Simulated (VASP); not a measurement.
# Ti in VASP: single point with LDA

Aim: the single point of Ti with LDA.

Program: VASP 6.6.1. These are calculated values, not measurements. Logs are shortened: lines on timing, memory, paths and dates and some standing lists are left out, and cuts for length are marked.

## 1. The cell of the first run

The cell holds a slab with vacuum, 5 atoms: a = 2.864 Å, b = 2.864 Å, c = 24.491 Å, α = 90.00°, β = 90.00°, γ = 120.00°.

## 2. Single point, LDA

INCAR reads:

```
SYSTEM = Ti
PREC     = Accurate       ! precision mode
ENCUT    = 400            ! plane-wave cutoff, eV
EDIFF    = 1E-6           ! SCF threshold, eV
ISMEAR   = 0              ! smearing method
SIGMA    = 0.1            ! smearing width, eV
LREAL    = .FALSE.        ! projectors in reciprocal space
LASPH    = .TRUE.         ! aspherical terms in the spheres
NELM     = 120            ! most SCF steps
ALGO     = Normal         ! electronic algorithm
ISIF     = 2              ! what is computed and relaxed
LWAVE    = .FALSE.        ! write WAVECAR
LCHARG   = .TRUE.         ! write CHGCAR
LDIPOL   = .TRUE.       
IDIPOL   = 3            
DIPOL    = 0.5 0.5 0.349
GGA      = CA             ! functional
LELF     = .TRUE.         ! ELF
LVHAR    = .TRUE.       
LVACPOTAV= .TRUE.       
NBANDS   = 38             ! bands
GGA_COMPAT= .FALSE.      
NELMDL   = -8
```

KPOINTS reads:

```
regular mesh
0
G
  9 9 1
  0 0 0
```

POSCAR reads:

```
Ti
1.0
    2.8641158420      0.0000000000      0.0000000000
   -1.4320579210      2.4803970786      0.0000000000
    0.0000000000      0.0000000000     24.4912646067
Ti
5
Direct
    0.6666666667      0.3333333333      0.1633235386
    0.3333333333      0.6666666667      0.2559152245
    0.6666666667      0.3333333333      0.3495151192
    0.3333333333      0.6666666667      0.4443907936
    0.6666666667      0.3333333333      0.5304448266
```

Potentials or basis: VASP PAW LDA potentials, release 64 (Ti_sv).

Command:

```console
$ cat potpaw_LDA.64/Ti_sv/POTCAR > POTCAR
$ mpirun -np 1 vasp_std > vasp.out
```

OUTCAR:

```text
SYSTEM = Ti
   PREC = Accurate
   ENCUT = 400
   EDIFF = 1E-6
   ISMEAR = 0
   LREAL = .FALSE.
   LASPH = .TRUE.
   NELM = 120
   ISIF = 2
   GGA = CA
   NELMDL = -8

 ion  position               nearest neighbor table
   1  0.667  0.333  0.163-   2 2.81   2 2.81   2 2.81
   2  0.333  0.667  0.256-   1 2.81   1 2.81   1 2.81   3 2.83   3 2.83   3 2.83
   3  0.667  0.333  0.350-   2 2.83   2 2.83   2 2.83   4 2.85   4 2.85   4 2.85
   4  0.333  0.667  0.444-   5 2.68   5 2.68   5 2.68   3 2.85   3 2.85   3 2.85
   5  0.667  0.333  0.530-   4 2.68   4 2.68   4 2.68

  LATTYP: Found a hexagonal cell.
 ALAT       =     2.8641158420
 C/A-ratio  =     8.5510733356

  Lattice vectors:

 A1 = (   2.8641158420,   0.0000000000,   0.0000000000)
 A2 = (  -1.4320579210,   2.4803970786,   0.0000000000)
 A3 = (   0.0000000000,   0.0000000000,  24.4912646067)

Analysis of symmetry for initial positions (statically):
=====================================================================
 Subroutine PRICEL returns:
 Original cell was already a primitive cell.

 Routine SETGRP: Setting up the symmetry group for a
 hexagonal supercell.

 Subroutine GETGRP returns: Found  6 space group operations
 (whereof  6 operations were pure point group operations)
 out of a pool of 24 trial point group operations.

The static configuration has the point symmetry C_3v.

Analysis of symmetry for dynamics (positions and initial velocities):
=====================================================================
 Subroutine PRICEL returns:
 Original cell was already a primitive cell.

 Routine SETGRP: Setting up the symmetry group for a
 hexagonal supercell.

 Subroutine GETGRP returns: Found  6 space group operations
 (whereof  6 operations were pure point group operations)
 out of a pool of 24 trial point group operations.

The dynamic configuration has the point symmetry C_3v.

 Subroutine INISYM returns: Found  6 space group operations
 (whereof  6 operations are pure point group operations),
 and found     1 'primitive' translations

----------------------------------------------------------------------------------------

                                     Primitive cell

  volume of cell :     173.9895

  direct lattice vectors                    reciprocal lattice vectors
[... 83 lines left out ...]
   NSW    =      0    number of steps for IOM
   IBRION =     -1    ionic relax: 0-MD 1-quasi-New 2-CG
   NFREE  =      0    steps in history (QN), initial steepest desc. (CG)
   ISIF   =      2    stress and relaxation
   ISYM   =      2    0-nonsym 1-usesym 2-fastsym
   POTIM  = 0.5000    time-step for ionic-motion
   TEBEG  =    0.0;   TEEND  =   0.0 temperature during run
   PSTRESS=    0.0 pullay stress
   NELECT =      60.0000    total number of electrons
   NUPDOWN=      -1.0000    fix difference up-down
   EMIN   =  10.00;   EMAX   =-10.00  energy-range for DOS
   EFERMI =   0.00;   METHOD = LEGACY
   ISMEAR =     0;   SIGMA  =   0.10  broadening in eV -4-tet -1-fermi 0-gaus
   EFERMI_NEDOS =   21; number of points for ismear=-14 and -15
   IALGO  =     38    algorithm
   IMIX   =      4    mixing-type and parameters
     AMIX     =   0.40;   BMIX     =  1.00
     AMIX_MAG =   1.60;   BMIX_MAG =  1.00
  volume/ion in A,a.u.               =      34.80       234.83
  Fermi-wavevector in a.u.,A,eV,Ry     =   1.148024  2.169451 17.931918  1.317959
  Thomas-Fermi vector in A             =   2.284701
   LORBIT       =      0    0 simple, 1 ext, 2 COOP (PROOUT), +10 PAW based schemes
   GGA     = CA    functional components
   LHFCALC =     F    Hartree Fock is set to
   AEXX    =    0.0000 exact exchange contribution
   IVDW    =     0    specifies the selected vdW correction
   LEPSILON=     F    determine dielectric tensor
   LRPA    =     F    only Hartree local field effects (RPA)
 non-spin polarized calculation
 Gauss-broadening in eV      SIGMA  =   0.10
  energy-cutoff  :      400.00
  volume of cell :      173.99
 maximum number of plane-waves:      3199
 NGX is ok and might be reduce to    20

 dipolmoment           0.000000      0.000000      0.000548 electrons x Angstroem

 number of electron      60.0000014 magnetization

 dipolmoment           0.000000      0.000000     -0.003359 electrons x Angstroem

 Free energy of the ion-electron system (eV)
  ---------------------------------------------------
  ext. energy  EPLUGINS =         0.00000000
  ---------------------------------------------------
  free energy    TOTEN  =       -40.69832816 eV

  energy without entropy =      -40.64257548  energy(sigma->0) =      -40.67045182

 E-fermi :   1.7476     XC(G=0):  -6.5172

 val. band max:        1.7431737587   @ k =   0.2222  -0.0000   0.0000
 cond. band min:       1.7523104222   @ k =   0.3333   0.3333   0.0000
 fundamental gap:      0.0091366636
 Fermi energy:         1.7476079597

 k-point     1 :       0.0000    0.0000    0.0000
  band No.  band energies     occupation
      1     -54.4050      2.00000
      2     -54.3789      2.00000
      3     -54.2134      2.00000
      4     -54.1376      2.00000
      5     -54.0793      2.00000
      6     -31.3508      2.00000
[... 481 lines left out ...]
     37       3.3204      0.00000
     38       3.5048      0.00000

------------------------ aborting loop because EDIFF is reached ----------------------------------------

  FORCE on cell =-STRESS in cart. coord.  units (eV):
  Direction    XX          YY          ZZ          XY          YZ          ZX
  --------------------------------------------------------------------------------------
  -------------------------------------------------------------------------------------
  Total       -2.0629471     -2.0629471     -1.8310792     -0.0000000     -0.0000000      0.0000000
  in kB      -18.9965907    -18.9965907    -16.8614416     -0.0000000     -0.0000000      0.0000000
  external PRESSURE =     -18.2848743 kB  Pullay stress =       0.0000000 kB

 VOLUME and BASIS-vectors are now :
 -----------------------------------------------------------------------------
  energy-cutoff  :      400.00
  volume of cell :      173.99
      direct lattice vectors                 reciprocal lattice vectors
     2.864115842  0.000000000  0.000000000     0.349147889  0.201580628  0.000000000
    -1.432057921  2.480397079  0.000000000     0.000000000  0.403161255  0.000000000
     0.000000000  0.000000000 24.491264607     0.000000000  0.000000000  0.040830885

 POSITION                                       TOTAL-FORCE (eV/Angst)
 -----------------------------------------------------------------------------------
      1.43206      0.82680      4.00000        -0.000000      0.000000      0.602902
     -0.00000      1.65360      6.26769        -0.000000     -0.000000     -0.582136
      1.43206      0.82680      8.56007        -0.000000     -0.000000     -0.008056
     -0.00000      1.65360     10.88369         0.000000     -0.000000     -0.069183
      1.43206      0.82680     12.99126         0.000000     -0.000000      0.056473
 -----------------------------------------------------------------------------------
    total drift:                                0.000000      0.000000     -0.000467

  FREE ENERGIE OF THE ION-ELECTRON SYSTEM (eV)
  ---------------------------------------------------
  free  energy   TOTEN  =       -40.6983281628 eV

  energy  without entropy=      -40.6425754805  energy(sigma->0) =      -40.67045182

 vacuum level on the upper side and lower side of the slab         6.422         6.507
```

stdout:

```text
POSCAR found type information on POSCAR Ti
 POSCAR found :  1 types and       5 ions
 scaLAPACK will be used
 LDA part: xc-table for (Slater(with rela. corr.)+CA(PZ))
 , standard interpolation
 POSCAR, INCAR and KPOINTS ok, starting setup
 FFT: planning ... GRIDC
 FFT: planning ... GRID_SOFT
 FFT: planning ... GRID
 WAVECAR not read
 entering main loop
 -----------------------------------------------------------------------------
|                                                                             |
|           W    W    AA    RRRRR   N    N  II  N    N   GGGG   !!!           |
|           W    W   A  A   R    R  NN   N  II  NN   N  G    G  !!!           |
|           W    W  A    A  R    R  N N  N  II  N N  N  G       !!!           |
|           W WW W  AAAAAA  RRRRR   N  N N  II  N  N N  G  GGG   !            |
|           WW  WW  A    A  R   R   N   NN  II  N   NN  G    G                |
|           W    W  A    A  R    R  N    N  II  N    N   GGGG   !!!           |
|                                                                             |
|     Did not find any points to average over, which means that no vacuum     |
|     field-free region was found. Please increase the size of  your cell     |
|     in the dimension of the dipole correction to obtain accurate            |
|     workfunction values.                                                    |
|                                                                             |
 -----------------------------------------------------------------------------
```

Wall time 2.8 min (1 thread of Intel Xeon 8481C, shared host); peak memory 0.21 GiB.

Results:

| Property | Result |
| --- | --- |
| Free energy | -40.6983 eV |
| Largest force | 0.603 eV/Å |
| Band gap on the k mesh | zero (bands 30 and 31 overlap by 1.04 eV) |

Forces in eV/Å, atoms in the order of the input:
```
Ti   0.000  0.000  0.603
Ti   0.000  0.000 -0.582
Ti   0.000  0.000 -0.008
Ti   0.000  0.000 -0.069
Ti   0.000  0.000  0.056
```
